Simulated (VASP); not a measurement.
# Mg7Te (P-6m2) in VASP: notebook, part 3 of 3

VASP 6.6.1.

## Step 5: Relaxation of cell and atoms, PBE

This run uses another cell than the first one, of 18.30 Å³/atom.

File INCAR:

```
  ALGO = Normal
  EDIFF = 1E-7
  EDIFFG = -0.08
  ENCUT = 600
  GGA = PE
  GGA_COMPAT = False
  IBRION = 2
  ISIF = 3
  ISMEAR = 0
  LASPH = True
  LCHARG = False
  LREAL = False
  LWAVE = False
  NELM = 120
  NELMIN = 4
  NSW = 36
  PREC = Accurate
  SIGMA = 0.2
```

File KPOINTS:

```
k-points
0
Gamma
  6 6 1
```

File POSCAR:

```
Mg7Te
1.0
    3.3000000000      0.0000000000      0.0000000000
   -1.6500000000      2.8578838300      0.0000000000
    0.0000000000      0.0000000000     15.5200000000
Mg Te
7 1
Direct
    0.3333333300      0.6666666700      0.6150000000
    0.0000000000      0.0000000000      0.5000000000
    0.3333333300      0.6666666700      0.3850000000
    0.0000000000      0.0000000000      0.7350000000
    0.0000000000      0.0000000000      0.2650000000
    0.3333333300      0.6666666700      0.8600000000
    0.3333333300      0.6666666700      0.1400000000
    0.0000000000      0.0000000000      0.0000000000
```

Potentials or basis: VASP PAW PBE potentials, release 64 (Mg, Te).

Started as:

```sh
> cat potpaw_PBE.64/Mg/POTCAR potpaw_PBE.64/Te/POTCAR > POTCAR
> mpirun -np 1 vasp_std > vasp.out
```

OUTCAR:

```text
EDIFF = 1E-7
   EDIFFG = -0.08
   ENCUT = 600
   GGA = PE
   IBRION = 2
   ISIF = 3
   ISMEAR = 0
   LASPH = True
   LREAL = False
   NELM = 120
   NELMIN = 4
   NSW = 36
   PREC = Accurate

 ion  position               nearest neighbor table
   1  0.333  0.667  0.615-   2 2.61   2 2.61   2 2.61   4 2.66   4 2.66   4 2.66   3 3.57
   2  0.000  0.000  0.500-   1 2.61   3 2.61   1 2.61   3 2.61   1 2.61   3 2.61   4 3.65   5 3.65

   3  0.333  0.667  0.385-   2 2.61   2 2.61   2 2.61   5 2.66   5 2.66   5 2.66   1 3.57
   4  0.000  0.000  0.735-   1 2.66   1 2.66   1 2.66   6 2.72   6 2.72   6 2.72   2 3.65
   5  0.000  0.000  0.265-   3 2.66   3 2.66   3 2.66   7 2.72   7 2.72   7 2.72   2 3.65
   6  0.333  0.667  0.860-   4 2.72   4 2.72   4 2.72   8 2.89   8 2.89   8 2.89
   7  0.333  0.667  0.140-   5 2.72   5 2.72   5 2.72   8 2.89   8 2.89   8 2.89
   8  0.000  0.000  0.000-   6 2.89   7 2.89   6 2.89   7 2.89   6 2.89   7 2.89

  LATTYP: Found a hexagonal cell.
 ALAT       =     3.3000000000
 C/A-ratio  =     4.7030303030

  Lattice vectors:

 A1 = (   3.3000000000,   0.0000000000,   0.0000000000)
 A2 = (  -1.6500000000,   2.8578838300,   0.0000000000)
 A3 = (   0.0000000000,   0.0000000000,  15.5200000000)

Analysis of symmetry for initial positions (statically):
=====================================================================
 Subroutine PRICEL returns:
 Original cell was already a primitive cell.

 Routine SETGRP: Setting up the symmetry group for a
 hexagonal supercell.

 Subroutine GETGRP returns: Found 12 space group operations
 (whereof 12 operations were pure point group operations)
 out of a pool of 24 trial point group operations.

The static configuration has the point symmetry D_3h.

Analysis of symmetry for dynamics (positions and initial velocities):
=====================================================================
 Subroutine PRICEL returns:
 Original cell was already a primitive cell.

 Routine SETGRP: Setting up the symmetry group for a
 hexagonal supercell.

 Subroutine GETGRP returns: Found 12 space group operations
 (whereof 12 operations were pure point group operations)
 out of a pool of 24 trial point group operations.

The dynamic configuration has the point symmetry D_3h.

 Subroutine INISYM returns: Found 12 space group operations
 (whereof 12 operations are pure point group operations),
 and found     1 'primitive' translations

----------------------------------------------------------------------------------------

                                     Primitive cell

  volume of cell :     146.3694

  direct lattice vectors                    reciprocal lattice vectors
     3.300000000  0.000000000  0.000000000     0.303030303  0.174954627  0.000000000
    -1.650000000  2.857883830  0.000000000     0.000000000  0.349909254  0.000000000
     0.000000000  0.000000000 15.520000000     0.000000000  0.000000000  0.064432990

  length of vectors
     3.300000000  3.299999998 15.520000000     0.349909254  0.349909254  0.064432990

  position of ions in fractional coordinates (direct lattice)
     0.333333330  0.666666670  0.615000000
     0.000000000  0.000000000  0.500000000
     0.333333330  0.666666670  0.385000000
     0.000000000  0.000000000  0.735000000
     0.000000000  0.000000000  0.265000000
     0.333333330  0.666666670  0.860000000
     0.333333330  0.666666670  0.140000000
     0.000000000  0.000000000  0.000000000

  ion indices of the primitive-cell ions
   primitive index   ion index
                 1           1
                 2           2
                 3           3
                 4           4
                 5           5
                 6           6
[... 40 lines left out ...]
   total plane-waves  NPLWV =  98784
   dimension x,y,z NGX =    28 NGY =   28 NGZ =  126
   dimension x,y,z NGXF=    56 NGYF=   56 NGZF=  252
   ions per type =               7   1
   NGX,Y,Z   is equivalent  to a cutoff of  14.11, 14.11, 13.50 a.u.
   NGXF,Y,Z  is equivalent  to a cutoff of  28.21, 28.21, 26.99 a.u.
 SYSTEM =  unknown system
   PREC   = accura    normal or accurate (medium, high low for compatibility)
   ISTART =      0    job   : 0-new  1-cont  2-samecut
   ICHARG =      2    charge: 1-file 2-atom 10-const
   ISPIN  =      1    spin polarized calculation?
   LNONCOLLINEAR =      F non collinear calculations
   LSORBIT =      F    spin-orbit coupling
   LASPH  =      T    aspherical Exc in radial PAW
   ENCUT  =  600.0 eV  44.10 Ry    6.64 a.u.   6.59  6.59 31.00*2*pi/ulx,y,z
   NELM   =    120;   NELMIN=  4; NELMDL= -5     # of ELM steps
   EDIFF  = 0.1E-06   stopping-criterion for ELM
   LREAL  =      F    real-space projection
   EDIFFG = -.8E-01   stopping-criterion for IOM
   NSW    =     36    number of steps for IOM
   IBRION =      2    ionic relax: 0-MD 1-quasi-New 2-CG
   NFREE  =      1    steps in history (QN), initial steepest desc. (CG)
   ISIF   =      3    stress and relaxation
   ISYM   =      2    0-nonsym 1-usesym 2-fastsym
   POTIM  = 0.5000    time-step for ionic-motion
   TEBEG  =    0.0;   TEEND  =   0.0 temperature during run
   PSTRESS=    0.0 pullay stress
   NELECT =      20.0000    total number of electrons
   NUPDOWN=      -1.0000    fix difference up-down
   EMIN   =  10.00;   EMAX   =-10.00  energy-range for DOS
   EFERMI =   0.00;   METHOD = LEGACY
   ISMEAR =     0;   SIGMA  =   0.20  broadening in eV -4-tet -1-fermi 0-gaus
   EFERMI_NEDOS =   21; number of points for ismear=-14 and -15
   IALGO  =     38    algorithm
   IMIX   =      4    mixing-type and parameters
     AMIX     =   0.40;   BMIX     =  1.00
     AMIX_MAG =   1.60;   BMIX_MAG =  1.00
  volume/ion in A,a.u.               =      18.30       123.47
  Fermi-wavevector in a.u.,A,eV,Ry     =   0.843208  1.593432  9.673740  0.711000
  Thomas-Fermi vector in A             =   1.958039
   LORBIT       =      0    0 simple, 1 ext, 2 COOP (PROOUT), +10 PAW based schemes
   GGA     = PE    functional components
   LHFCALC =     F    Hartree Fock is set to
   AEXX    =    0.0000 exact exchange contribution
   IVDW    =     0    specifies the selected vdW correction
   LEPSILON=     F    determine dielectric tensor
   LRPA    =     F    only Hartree local field effects (RPA)
 conjugate gradient relaxation of ions
 non-spin polarized calculation
 Gauss-broadening in eV      SIGMA  =   0.20
  energy-cutoff  :      600.00
  volume of cell :      146.37
 maximum number of plane-waves:      4957
 NGX is ok and might be reduce to    28

--------------------------------------- Ionic step        1  -------------------------------------------

 number of electron      19.9999999 magnetization

 Free energy of the ion-electron system (eV)
  ---------------------------------------------------
  ext. energy  EPLUGINS =         0.00000000
  ---------------------------------------------------
  free energy    TOTEN  =       -10.13513234 eV

  energy without entropy =      -10.09380934  energy(sigma->0) =      -10.11447084

 E-fermi :   5.3820     XC(G=0):  -9.5845

 val. band max:        5.3477861608   @ k =   0.5000   0.0000   0.0000
 cond. band min:       5.3971861523   @ k =   0.3333  -0.0000   0.0000
 fundamental gap:      0.0493999915
 Fermi energy:         5.3819842254

 k-point     1 :       0.0000    0.0000    0.0000
  band No.  band energies     occupation
      1      -8.7212      2.00000
      2      -2.7668      2.00000
      3      -2.5377      2.00000
      4      -1.2681      2.00000
      5      -0.9603      2.00000
      6       1.4711      2.00000
      7       2.0512      2.00000
      8       5.3453      1.20486
      9       6.4684      0.00000
     10       7.5433      0.00000
     11       7.5433      0.00000
     12      10.6333      0.00000
     13      10.9854      0.00000
     14      12.9109      0.00000
[... 226 lines left out ...]
  FREE ENERGIE OF THE ION-ELECTRON SYSTEM (eV)
  ---------------------------------------------------
  free  energy   TOTEN  =       -12.9876072533 eV

  energy  without entropy=      -12.9118162341  energy(sigma->0) =      -12.94971174

[... ionic steps 4 to 10 ...]

--------------------------------------- Ionic step       11  -------------------------------------------

 number of electron      20.0000001 magnetization

------------------------ aborting loop because EDIFF is reached ----------------------------------------
[... 79 lines left out ...]
--------------------------------------- Ionic step       13  -------------------------------------------

 number of electron      20.0000000 magnetization

 Free energy of the ion-electron system (eV)
  ---------------------------------------------------
  ext. energy  EPLUGINS =         0.00000000
  ---------------------------------------------------
  free energy    TOTEN  =       -13.52509231 eV

  energy without entropy =      -13.42998526  energy(sigma->0) =      -13.47753878

 E-fermi :   3.2201     XC(G=0):  -8.5911

 val. band max:        3.1372246043   @ k =   0.3333  -0.0000   0.0000
 cond. band min:       3.2219476480   @ k =   0.5000   0.0000   0.0000
 fundamental gap:      0.0847230437
 Fermi energy:         3.2201358209

 k-point     1 :       0.0000    0.0000    0.0000
  band No.  band energies     occupation
      1     -10.0740      2.00000
      2      -3.5306      2.00000
      3      -3.1851      2.00000
      4      -2.4975      2.00000
      5      -2.3602      2.00000
      6      -0.9020      2.00000
      7      -0.5755      2.00000
      8       1.4095      2.00000
      9       2.1472      2.00000
     10       4.7578      0.00000
     11       5.1177      0.00000
     12       5.5847      0.00000
     13       5.5847      0.00000
     14       8.4547      0.00000
[... 142 lines left out ...]
  FREE ENERGIE OF THE ION-ELECTRON SYSTEM (eV)
  ---------------------------------------------------
  free  energy   TOTEN  =       -13.5250923063 eV

  energy  without entropy=      -13.4299852562  energy(sigma->0) =      -13.47753878

 reached required accuracy - stopping structural energy minimisation
```

It took 8.7 min on 1 thread of Intel Xeon 8481C, shared host; peak memory 0.32 GiB.

Results:

```
Free energy                           : -13.5251 eV
Relaxed volume                        : 24.51 Å³/atom
Relaxed cell                          : a = 3.360 Å, b = 3.360 Å, c = 20.049 Å, α = 90.00°, β = 90.00°, γ = 120.00°
Space group after relaxing (to 0.1 Å) : P-6m2 (No. 187)
Energy gained by relaxing             : 423.7 meV/atom
Ionic steps                           : 13
Pressure after relaxing               : -0.4 GPa
Largest force after relaxing          : 0.078 eV/Å
Band gap on the k mesh                : zero (bands 10 and 11 overlap by 1.71 eV)
```

Forces in eV/Å, atoms in the order of the input:
```
Mg   0.000  0.000  0.075
Mg   0.000  0.000  0.000
Mg   0.000  0.000 -0.075
Mg   0.000  0.000 -0.078
Mg   0.000  0.000  0.078
Mg   0.000  0.000  0.040
Mg   0.000  0.000 -0.040
Te   0.000  0.000  0.000
```

Step by step:
```
step  energy change (eV)  largest force (eV/Å)  pressure (GPa)  volume (Å³)
   1              0.0000                0.7845           20.43       146.37
   2             -2.8513                0.6049           -0.03       201.49
   3             -2.8525                0.6013           -0.36       203.51
   4             -2.9287                0.5186           -0.38       202.89
   5             -3.1225                0.3459           -0.35       200.82
   6             -3.2830                0.3494            0.14       195.82
   7             -2.3336                1.5567            5.48       182.73
   8             -3.2770                0.4508            0.45       194.73
   9             -3.3021                0.3593           -0.62       198.86
  10             -3.3132                0.3972           -0.29       197.31
  11             -3.3654                0.2473           -0.04       194.83
  12             -3.3858                0.1402            0.36       192.05
  13             -3.3900                0.0785           -0.45       196.05
```

Final structure:
```xyz
8
Lattice="3.3603 0.0000 0.0000 -1.6801 2.9101 0.0000 0.0000 0.0000 20.0490" Properties=species:S:1:pos:R:3 pbc="T T T"
Mg    0.0000    1.9400   12.5145
Mg   -1.6801    2.9101   10.0245
Mg    0.0000    1.9400    7.5345
Mg   -1.6801    2.9101   15.0490
Mg   -1.6801    2.9101    5.0000
Mg    0.0000    1.9400   17.5544
Mg    0.0000    1.9400    2.4946
Te   -1.6801    2.9101    0.0000
```

Caveat: the k points lie up to 0.36 Å⁻¹ apart in the final cell, too coarse for converged energies and pressures of a metal; the volume moved by over 15 % at a fixed basis, so the end points are rough; spin-orbit coupling is left out, which moves the levels of the heavy elements; the relaxation stopped at a loose force limit of 0.08 eV/Å, so its end isn't a converged minimum.

## Step 6: Overview

```csv
task,cell,k mesh,smearing,gap on the mesh (eV),pressure (GPa),relaxed volume (Å³/atom),largest force (eV/Å)
single point,"a = 6.280, b = 6.280, c = 5.592 Å, angles 90.0, 90.0, 120.0°, 8 atoms, atomic positions A",3 × 3 × 4,gaussian 0.1 eV,none,-0.3,-,0.02
single point,"a = 5.381, b = 6.361, c = 6.361 Å, angles 120.0, 90.0, 90.0°, 8 atoms, atomic positions B",4 × 6 × 6,gaussian 0.2 eV,none,0.0,-,0.03
relaxation of cell and atoms,"relaxed from a = 6.578, b = 6.578, c = 5.165 Å, angles 90.0, 90.0, 120.0°, 8 atoms, atomic positions C",3 × 3 × 3,gaussian 0.2 eV,none,0.0,23.40,0.05
relaxation of cell and atoms,"relaxed from a = 3.300, b = 3.300, c = 15.520 Å, angles 90.0, 90.0, 120.0°, 8 atoms, atomic positions D",6 × 6 × 1,gaussian 0.2 eV,none,-0.4,24.51,0.08
```

Alike in all rows: level PBE; potentials or basis VASP PAW PBE potentials, release 64 (Mg, Te); no spin polarisation; cutoff (eV) 600.

Caveats: some runs use coarse meshes; spin-orbit coupling is left out, which moves the levels of the heavy elements; the relaxation stopped at a loose force limit of 0.08 eV/Å, so its end isn't a converged minimum (at least some runs); semilocal functionals underestimate gaps, and a narrow one can read as zero (at least some runs); the volume moved by over 15 % at a fixed basis, so the end points are rough (at least some runs).

Absolute energies hang on the potentials; compare differences alone.

The gap in the log of VASP goes by the Fermi energy; the results here count the filled bands.